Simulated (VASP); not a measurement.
# AgI (P6_3mc) in VASP: further runs

The runs below take AgI through single point, with PBE, LDA, PBEsol+U.

Everything below comes from runs of VASP 6.6.1. Logs are shortened: lines on timing, memory, paths and dates and some standing lists are left out, and cuts for length are marked.

**1. The cell of the first run**

It takes space group P6_3mc (No. 186, hexagonal). Conventional cell: a = 4.650 Å, b = 4.650 Å, c = 7.619 Å, α = 90.00°, β = 90.00°, γ = 120.00°. I (site symmetry 3m) has 4 Ag at 2.82 to 2.86 Å within 3.7 Å. Ag (site symmetry 3m) has 4 I at 2.82 to 2.86 Å within 3.7 Å.

**2. Single point, PBE**

The input, INCAR:

```
SYSTEM = AgI
PREC = Accurate
ENCUT = 500
EDIFF = 1E-6
ISMEAR = -1
SIGMA = 0.05
LREAL = .FALSE.
LASPH = .TRUE.
NELM = 120
ALGO = Normal
ISIF = 2
LWAVE = .FALSE.
LCHARG = .TRUE.
GGA = PE
LELF = .TRUE.
LVHAR = .TRUE.
NBANDS = 26
GGA_COMPAT = .FALSE.
```

The input, KPOINTS:

```
Automatic mesh
0
G
  7 7 4
  0 0 0
```

The input, POSCAR:

```
AgI
1.0
    4.6504016635      0.0000000000      0.0000000000
   -2.3252008318      4.0273659785      0.0000000000
    0.0000000000      0.0000000000      7.6189587167
I Ag
2 2
Direct
    0.3333333333      0.6666666667      0.5000000000
    0.6666666667      0.3333333333      0.0000000000
    0.3333333333      0.6666666667      0.1300000000
    0.6666666667      0.3333333333      0.6300000000
```

Potentials or basis: VASP PAW PBE potentials, release 64 (I, Ag).

On the command line:

```bash
$ cat potpaw_PBE.64/I/POTCAR potpaw_PBE.64/Ag/POTCAR > POTCAR
$ mpirun -np 1 vasp_std > vasp.out
```

OUTCAR:

```text
SYSTEM = AgI
   PREC = Accurate
   ENCUT = 500
   EDIFF = 1E-6
   ISMEAR = -1
   LREAL = .FALSE.
   LASPH = .TRUE.
   NELM = 120
   ISIF = 2
   GGA = PE

 ion  position               nearest neighbor table
   1  0.333  0.667  0.500-   3 2.82   4 2.86   4 2.86   4 2.86
   2  0.667  0.333  0.000-   4 2.82   3 2.86   3 2.86   3 2.86
   3  0.333  0.667  0.130-   1 2.82   2 2.86   2 2.86   2 2.86
   4  0.667  0.333  0.630-   2 2.82   1 2.86   1 2.86   1 2.86

  LATTYP: Found a hexagonal cell.
 ALAT       =     4.6504016635
 C/A-ratio  =     1.6383442266

  Lattice vectors:

 A1 = (   4.6504016635,   0.0000000000,   0.0000000000)
 A2 = (  -2.3252008318,   4.0273659785,   0.0000000000)
 A3 = (   0.0000000000,   0.0000000000,   7.6189587167)

Analysis of symmetry for initial positions (statically):
=====================================================================
 Subroutine PRICEL returns:
 Original cell was already a primitive cell.

 Routine SETGRP: Setting up the symmetry group for a
 hexagonal supercell.

 Subroutine GETGRP returns: Found 12 space group operations
 (whereof  6 operations were pure point group operations)
 out of a pool of 24 trial point group operations.

The static configuration has the point symmetry C_3v.
 The point group associated with its full space group is C_6v.

Analysis of symmetry for dynamics (positions and initial velocities):
=====================================================================
 Subroutine PRICEL returns:
 Original cell was already a primitive cell.

 Routine SETGRP: Setting up the symmetry group for a
 hexagonal supercell.

 Subroutine GETGRP returns: Found 12 space group operations
 (whereof  6 operations were pure point group operations)
 out of a pool of 24 trial point group operations.

The dynamic configuration has the point symmetry C_3v.
 The point group associated with its full space group is C_6v.

 Subroutine INISYM returns: Found 12 space group operations
 (whereof  6 operations are pure point group operations),
 and found     1 'primitive' translations

----------------------------------------------------------------------------------------

                                     Primitive cell

  volume of cell :     142.6945

  direct lattice vectors                    reciprocal lattice vectors
     4.650401664  0.000000000  0.000000000     0.215035189  0.124150624  0.000000000
    -2.325200832  4.027365978  0.000000000     0.000000000  0.248301248  0.000000000
     0.000000000  0.000000000  7.618958717     0.000000000  0.000000000  0.131251531

  length of vectors
     4.650401664  4.650401664  7.618958717     0.248301248  0.248301248  0.131251531

  position of ions in fractional coordinates (direct lattice)
     0.333333333  0.666666667  0.500000000
     0.666666667  0.333333333  0.000000000
     0.333333333  0.666666667  0.130000000
     0.666666667  0.333333333  0.630000000

  ion indices of the primitive-cell ions
   primitive index   ion index
                 1           1
                 2           2
                 3           3
                 4           4

----------------------------------------------------------------------------------------

 KPOINTS: Automatic mesh

Automatic generation of k-mesh.
 Grid dimensions read from file:
 generate k-points for:    7    7    4

 Generating k-lattice:

  Cartesian coordinates                     Fractional coordinates (reciprocal lattice)
     0.030719313  0.017735803  0.000000000     0.142857143  0.000000000  0.000000000
     0.000000000  0.035471607  0.000000000     0.000000000  0.142857143  0.000000000
     0.000000000  0.000000000  0.032812883     0.000000000  0.000000000  0.250000000

  Length of vectors
     0.035471607  0.035471607  0.032812883

  Shift w.r.t. Gamma in fractional coordinates (k-lattice)
     0.000000000  0.000000000  0.000000000

 Subroutine IBZKPT returns following result:
 ===========================================

 Found     24 irreducible k-points:

 Following reciprocal coordinates:
            Coordinates               Weight
  0.000000  0.000000  0.000000      1.000000
  0.142857 -0.000000  0.000000      6.000000
  0.285714 -0.000000  0.000000      6.000000
  0.428571  0.000000  0.000000      6.000000
  0.142857  0.142857  0.000000      6.000000
  0.285714  0.142857  0.000000     12.000000
[... 16 lines left out ...]
  0.428571  0.142857  0.500000      6.000000
  0.285714  0.285714  0.500000      6.000000
   k-points           NKPTS =     24   k-points in BZ     NKDIM =     24   number of bands    NBANDS=     26
   number of dos      NEDOS =    301   number of ions     NIONS =      4
   total plane-waves  NPLWV =  72576
   dimension x,y,z NGX =    36 NGY =   36 NGZ =   56
   dimension x,y,z NGXF=    72 NGYF=   72 NGZF=  112
   ions per type =               2   2
   NGX,Y,Z   is equivalent  to a cutoff of  12.87, 12.87, 12.22 a.u.
   NGXF,Y,Z  is equivalent  to a cutoff of  25.74, 25.74, 24.44 a.u.
 SYSTEM =  AgI
   PREC   = accura    normal or accurate (medium, high low for compatibility)
   ISTART =      0    job   : 0-new  1-cont  2-samecut
   ICHARG =      2    charge: 1-file 2-atom 10-const
   ISPIN  =      1    spin polarized calculation?
   LNONCOLLINEAR =      F non collinear calculations
   LSORBIT =      F    spin-orbit coupling
   LASPH  =      T    aspherical Exc in radial PAW
   ENCUT  =  500.0 eV  36.75 Ry    6.06 a.u.   8.48  8.48 13.89*2*pi/ulx,y,z
   NELM   =    120;   NELMIN=  2; NELMDL= -5     # of ELM steps
   EDIFF  = 0.1E-05   stopping-criterion for ELM
   LREAL  =      F    real-space projection
   EDIFFG = 0.1E-04   stopping-criterion for IOM
   NSW    =      0    number of steps for IOM
   IBRION =     -1    ionic relax: 0-MD 1-quasi-New 2-CG
   NFREE  =      0    steps in history (QN), initial steepest desc. (CG)
   ISIF   =      2    stress and relaxation
   ISYM   =      2    0-nonsym 1-usesym 2-fastsym
   POTIM  = 0.5000    time-step for ionic-motion
   TEBEG  =    0.0;   TEEND  =   0.0 temperature during run
   PSTRESS=    0.0 pullay stress
   NELECT =      36.0000    total number of electrons
   NUPDOWN=      -1.0000    fix difference up-down
   EMIN   =  10.00;   EMAX   =-10.00  energy-range for DOS
   EFERMI =   0.00;   METHOD = LEGACY
   ISMEAR =    -1;   SIGMA  =   0.05  broadening in eV -4-tet -1-fermi 0-gaus
   EFERMI_NEDOS =   21; number of points for ismear=-14 and -15
   IALGO  =     38    algorithm
   IMIX   =      4    mixing-type and parameters
     AMIX     =   0.40;   BMIX     =  1.00
     AMIX_MAG =   1.60;   BMIX_MAG =  1.00
  volume/ion in A,a.u.               =      35.67       240.74
  Fermi-wavevector in a.u.,A,eV,Ry     =   1.034443  1.954814 14.559220  1.070073
  Thomas-Fermi vector in A             =   2.168739
   LORBIT       =      0    0 simple, 1 ext, 2 COOP (PROOUT), +10 PAW based schemes
   GGA     = PE    functional components
   LHFCALC =     F    Hartree Fock is set to
   AEXX    =    0.0000 exact exchange contribution
   IVDW    =     0    specifies the selected vdW correction
   LEPSILON=     F    determine dielectric tensor
   LRPA    =     F    only Hartree local field effects (RPA)
 non-spin polarized calculation
  energy-cutoff  :      500.00
  volume of cell :      142.69
 maximum number of plane-waves:      3669
 NGX is ok and might be reduce to    36
   NGX = 17   NGY = 17   NGZ = 27

 number of electron      36.0000004 magnetization

 Free energy of the ion-electron system (eV)
  ---------------------------------------------------
  ext. energy  EPLUGINS =         0.00000000
  ---------------------------------------------------
  free energy    TOTEN  =        -9.57433150 eV

  energy without entropy =       -9.57433147  energy(sigma->0) =       -9.57433149

 E-fermi :   3.3988     XC(G=0):  -8.2393

 val. band max:        2.6752667910   @ k =   0.0000   0.0000   0.0000
 cond. band min:       4.0515636426   @ k =   0.0000   0.0000   0.0000
 fundamental gap:      1.3762968515
 Fermi energy:         3.3988067710

 k-point     1 :       0.0000    0.0000    0.0000
  band No.  band energies     occupation
      1      -9.9008      2.00000
      2      -9.6382      2.00000
      3      -1.3260      2.00000
      4      -1.2534      2.00000
      5      -1.2534      2.00000
      6      -1.2351      2.00000
[... 18 lines left out ...]
     25       9.3924      0.00000
     26       9.9509      0.00000

 k-point     2 :       0.1429   -0.0000    0.0000
  band No.  band energies     occupation
      1      -9.8590      2.00000
      2      -9.6179      2.00000
      3      -1.2978      2.00000
      4      -1.2895      2.00000
      5      -1.2262      2.00000
      6      -1.1629      2.00000
[... 18 lines left out ...]
     25       9.6826      0.00000
     26       9.7651      0.00000

 k-point     3 :       0.2857   -0.0000    0.0000
  band No.  band energies     occupation
      1      -9.7575      2.00000
      2      -9.5768      2.00000
      3      -1.3600      2.00000
      4      -1.2468      2.00000
      5      -1.1700      2.00000
      6      -1.0800      2.00000
[... 18 lines left out ...]
     25      10.0328      0.00000
     26      10.1194      0.00000

 k-point     4 :       0.4286    0.0000    0.0000
  band No.  band energies     occupation
      1      -9.6604      2.00000
      2      -9.5561      2.00000
      3      -1.3681      2.00000
      4      -1.2473      2.00000
      5      -1.1317      2.00000
      6      -1.0097      2.00000
[... 18 lines left out ...]
     25      10.2076      0.00000
     26      11.4274      0.00000
[... 496 lines left out ...]
      1      -9.6209      2.00000
      2      -9.6209      2.00000
      3      -1.4108      2.00000
      4      -1.4108      2.00000
      5      -1.0788      2.00000
      6      -1.0788      2.00000
[... 18 lines left out ...]
     25       9.9219      0.00000
     26       9.9219      0.00000

 k-point    23 :       0.4286    0.1429    0.5000
  band No.  band energies     occupation
      1      -9.5903      2.00000
      2      -9.5903      2.00000
      3      -1.4067      2.00000
      4      -1.4067      2.00000
      5      -1.0468      2.00000
      6      -1.0468      2.00000
[... 18 lines left out ...]
     25      10.4836      0.00000
     26      10.4836      0.00000

 k-point    24 :       0.2857    0.2857    0.5000
  band No.  band energies     occupation
      1      -9.5831      2.00000
      2      -9.5831      2.00000
      3      -1.3285      2.00000
      4      -1.3285      2.00000
      5      -1.1034      2.00000
      6      -1.1034      2.00000
[... 18 lines left out ...]
     25      10.3005      0.00000
     26      10.3005      0.00000

------------------------ aborting loop because EDIFF is reached ----------------------------------------

  FORCE on cell =-STRESS in cart. coord.  units (eV):
  Direction    XX          YY          ZZ          XY          YZ          ZX
  --------------------------------------------------------------------------------------
  -------------------------------------------------------------------------------------
  Total        0.3246669      0.3246669      0.7231521     -0.0000000      0.0000000      0.0000000
  in kB        3.6453683      3.6453683      8.1195703     -0.0000000      0.0000000      0.0000000
  external PRESSURE =       5.1367690 kB  Pullay stress =       0.0000000 kB

 VOLUME and BASIS-vectors are now :
 -----------------------------------------------------------------------------
  energy-cutoff  :      500.00
  volume of cell :      142.69
      direct lattice vectors                 reciprocal lattice vectors
     4.650401664  0.000000000  0.000000000     0.215035189  0.124150624  0.000000000
    -2.325200832  4.027365978  0.000000000     0.000000000  0.248301248  0.000000000
     0.000000000  0.000000000  7.618958717     0.000000000  0.000000000  0.131251531

 POSITION                                       TOTAL-FORCE (eV/Angst)
 -----------------------------------------------------------------------------------
     -0.00000      2.68491      3.80948        -0.000000      0.000000      0.069095
      2.32520      1.34246      0.00000         0.000000     -0.000000      0.069095
     -0.00000      2.68491      0.99046         0.000000      0.000000     -0.069095
      2.32520      1.34246      4.79994         0.000000     -0.000000     -0.069095
 -----------------------------------------------------------------------------------
    total drift:                                0.000000      0.000000     -0.000515

  FREE ENERGIE OF THE ION-ELECTRON SYSTEM (eV)
  ---------------------------------------------------
  free  energy   TOTEN  =        -9.5743315027 eV

  energy  without entropy=       -9.5743314694  energy(sigma->0) =       -9.57433149
```

Run time: 1.9 min. Hardware: 1 thread of Intel Xeon 8259CL, shared host; peak memory 0.29 GiB.

Results:

```yaml
Free_energy: -9.5743 eV
Pressure: 0.5 GPa
Largest_force: 0.069 eV/Å
Band_gap_on_the_k_mesh: 1.38 eV
```

Forces in eV/Å, atoms in the order of the input:
```
I    0.000  0.000  0.069
I    0.000  0.000  0.069
Ag   0.000  0.000 -0.069
Ag   0.000  0.000 -0.069
```

Caveat: spin-orbit coupling is left out, which moves the levels of the heavy elements.

**3. Single point, LDA**

This run uses another cell than the first one, of 36.36 Å³/atom.

The input, INCAR:

```
PREC = Accurate
ENCUT = 500
EDIFF = 1E-6
ISMEAR = -1
SIGMA = 0.05
LREAL = F
LASPH = T
NELM = 120
ALGO = Normal
ISIF = 2
LWAVE = F
LCHARG = F
NBANDS = 26
GGA_COMPAT = F
```

The input, KPOINTS:

```
regular mesh
0
Gamma
  7 7 4
```

The input, POSCAR:

```
AgI
1.0
    4.6800228549      0.0000000000      0.0000000000
   -2.3400114275      4.0530186827      0.0000000000
    0.0000000000      0.0000000000      7.6674884246
I Ag
2 2
Direct
    0.3333333333      0.6666666667      0.5000000000
    0.6666666667      0.3333333333      0.0000000000
    0.3333333333      0.6666666667      0.1300000000
    0.6666666667      0.3333333333      0.6300000000
```

Potentials or basis: VASP PAW LDA potentials, release 64 (I, Ag).

On the command line:

```bash
$ cat potpaw_LDA.64/I/POTCAR potpaw_LDA.64/Ag/POTCAR > POTCAR
$ mpirun -np 1 vasp_std > vasp.out
```

It took 98 s on 1 thread of Intel Xeon 8259CL, shared host; peak memory 0.25 GiB.

Results (log left out):

```
Free energy            : -12.0106 eV
Pressure               : -3.8 GPa
Largest force          : 0.059 eV/Å
Band gap on the k mesh : 1.12 eV
```

Forces on the atoms (eV/Å):
```
I    0.000  0.000  0.059
I    0.000  0.000  0.059
Ag   0.000  0.000 -0.059
Ag   0.000  0.000 -0.059
```

Stress tensor (GPa, compression positive):
```
-3.82  0.00  0.00
 0.00 -3.82  0.00
 0.00  0.00 -3.66
```

Levels at points of the mesh, in eV from the valence-band top:
```csv
k point,band 16,band 17,band 18,band 19,band 20,band 21
"(0.00, 0.00, 0.00)",-0.03,0.00,0.00,1.12,2.54,5.73
"(0.00, 0.00, 0.50)",-0.35,-0.35,-0.35,2.47,2.47,5.49
```

Caveat: the cell stands under tension; spin-orbit coupling is left out, which moves the levels of the heavy elements.

**4. Single point, PBE**

This run uses another cell than the first one, of 36.36 Å³/atom.

The input, INCAR:

```
PREC = Accurate
ENCUT = 500
EDIFF = 1E-6
ISMEAR = -1
SIGMA = 0.05
LREAL = False
LASPH = True
NELM = 120
ALGO = Normal
ISIF = 2
LWAVE = False
LCHARG = False
GGA = PE
NBANDS = 26
GGA_COMPAT = False
```

The input, KPOINTS:

```
Automatic mesh
0
Gamma
  7 7 4
```

POSCAR is that of step 3.

Potentials or basis: VASP PAW PBE potentials, release 64 (I, Ag).

On the command line:

```bash
$ cat potpaw_PBE.64/I/POTCAR potpaw_PBE.64/Ag/POTCAR > POTCAR
$ mpirun -np 1 vasp_std > vasp.out
```

It took 1.7 min on 1 thread of Intel Xeon 8259CL, shared host; peak memory 0.29 GiB.

Results (log left out):

| Property | Result |
| --- | --- |
| Free energy | -9.5789 eV |
| Pressure | 0.0 GPa |
| Largest force | 0.063 eV/Å |
| Band gap on the k mesh | 1.38 eV |

Forces in eV/Å, atoms in the order of the input:
```
I    0.000  0.000  0.063
I    0.000  0.000  0.063
Ag   0.000  0.000 -0.063
Ag   0.000  0.000 -0.063
```

Stress tensor (GPa, compression positive):
```
-0.14  0.00  0.00
 0.00 -0.14  0.00
 0.00  0.00  0.24
```

Levels at points of the mesh, in eV from the valence-band top:
| k point | band 16 | band 17 | band 18 | band 19 | band 20 | band 21 |
| --- | --- | --- | --- | --- | --- | --- |
| (0.00, 0.00, 0.00) | -0.03 | 0.00 | 0.00 | 1.38 | 2.73 | 5.86 |
| (0.00, 0.00, 0.50) | -0.34 | -0.34 | -0.34 | 2.67 | 2.67 | 5.68 |

Caveat: spin-orbit coupling is left out, which moves the levels of the heavy elements. A hybrid or GW would open this gap; PBE tends to underestimate it.

**5. Single point, PBEsol+U**

This run uses another cell than the first one, of 34.30 Å³/atom.

The input, INCAR:

```
SYSTEM = AgI
  PREC = Accurate
  ENCUT = 500
  EDIFF = 1E-6
  ISMEAR = -1
  SIGMA = 0.05
  LREAL = .False.
  LASPH = .True.
  NELM = 200
  ALGO = Normal
  ISIF = 2
  LWAVE = .False.
  LCHARG = .True.
  LMAXMIX = 4
  LDAU = .True.
  LDAUTYPE = 2
  LDAUL = -1 2
  LDAUU = 0 4
  LDAUJ = 0 0
  LDAUPRINT = 1
  GGA = PS
  LELF = .True.
  LVHAR = .True.
  NBANDS = 26
  GGA_COMPAT = .False.
```

The input, KPOINTS:

```
regular mesh
0
Gamma
  7 7 4
  0 0 0
```

The input, POSCAR:

```
AgI
1.0
    4.5900000000      0.0000000000      0.0000000000
   -2.2950000000      3.9750566034      0.0000000000
    0.0000000000      0.0000000000      7.5200000000
I Ag
2 2
Direct
    0.3333333333      0.6666666667      0.5000000000
    0.6666666667      0.3333333333      0.0000000000
    0.3333333333      0.6666666667      0.1300000000
    0.6666666667      0.3333333333      0.6300000000
```

On the command line:

```bash
$ cat potpaw_PBE.64/I/POTCAR potpaw_PBE.64/Ag/POTCAR > POTCAR
$ mpirun -np 1 vasp_std > vasp.out
```

It took 46 s on 1 thread of Intel Xeon 6975P-C (Granite Rapids), shared host; peak memory 0.28 GiB.

Results (log left out):

```yaml
Free_energy: -8.6750 eV
Pressure: -0.5 GPa
Largest_force: 0.079 eV/Å
Band_gap_on_the_k_mesh: 1.73 eV
```

Forces in eV/Å, atoms in the order of the input:
```
I    0.000  0.000  0.079
I    0.000  0.000  0.079
Ag   0.000  0.000 -0.079
Ag   0.000  0.000 -0.079
```

Stress tensor (GPa, compression positive):
```
-0.68  0.00  0.00
 0.00 -0.68  0.00
 0.00  0.00 -0.23
```

Levels at points of the mesh, in eV from the valence-band top:
| k point | band 14 | band 15 | band 16 | band 17 | band 18 | band 19 | band 20 | band 21 | band 22 | band 23 |
| --- | --- | --- | --- | --- | --- | --- | --- | --- | --- | --- |
| (0.00, 0.00, 0.00) | -0.70 | -0.70 | -0.03 | 0.00 | 0.00 | 1.73 | 3.06 | 6.17 | 6.17 | 6.29 |
| (0.00, 0.00, 0.50) | -1.85 | -0.36 | -0.36 | -0.36 | -0.36 | 3.06 | 3.06 | 5.98 | 5.98 | 6.44 |

Eigenvalues of the final occupation matrices:
```csv
site,spin,trace,eigenvalues
site 3 d,1,4.75,0.95 0.95 0.95 0.95 0.95
site 3 d,2,4.75,0.95 0.95 0.95 0.95 0.95
site 4 d,1,4.75,0.95 0.95 0.95 0.95 0.95
site 4 d,2,4.75,0.95 0.95 0.95 0.95 0.95
```

Caveat: the PAW data sets were made with another functional, which shifts forces and pressure a little; spin-orbit coupling is left out, which moves the levels of the heavy elements.

**6. The runs side by side**

| level | potentials or basis | U | cell | gap on the mesh (eV) | pressure (GPa) | largest force (eV/Å) |
| --- | --- | --- | --- | --- | --- | --- |
| PBE | VASP PAW PBE potentials, release 64 (I, Ag) | - | a = 4.650, b = 4.650, c = 7.619 Å, angles 90.0, 90.0, 120.0°, 4 atoms | 1.38 | 0.5 | 0.07 |
| LDA | VASP PAW LDA potentials, release 64 (I, Ag) | - | a = 4.680, b = 4.680, c = 7.667 Å, angles 90.0, 90.0, 120.0°, 4 atoms | 1.12 | -3.8 | 0.06 |
| PBE | VASP PAW PBE potentials, release 64 (I, Ag) | - | a = 4.680, b = 4.680, c = 7.667 Å, angles 90.0, 90.0, 120.0°, 4 atoms | 1.38 | 0.0 | 0.06 |
| PBEsol+U | VASP PAW PBE potentials, release 64 (I, Ag) | Ag d U = 4.0 eV | a = 4.590, b = 4.590, c = 7.520 Å, angles 90.0, 90.0, 120.0°, 4 atoms | 1.73 | -0.5 | 0.08 |

Alike in all rows: task single point; no spin polarisation; k mesh 7 × 7 × 4; cutoff (eV) 500; smearing fermi-dirac 0.05 eV.

Caveats: spin-orbit coupling is left out, which moves the levels of the heavy elements; the cell stands under tension (at least some runs); the PAW data sets were made with another functional, which shifts forces and pressure a little (at least some runs).

Absolute energies hang on the potentials; compare differences alone.
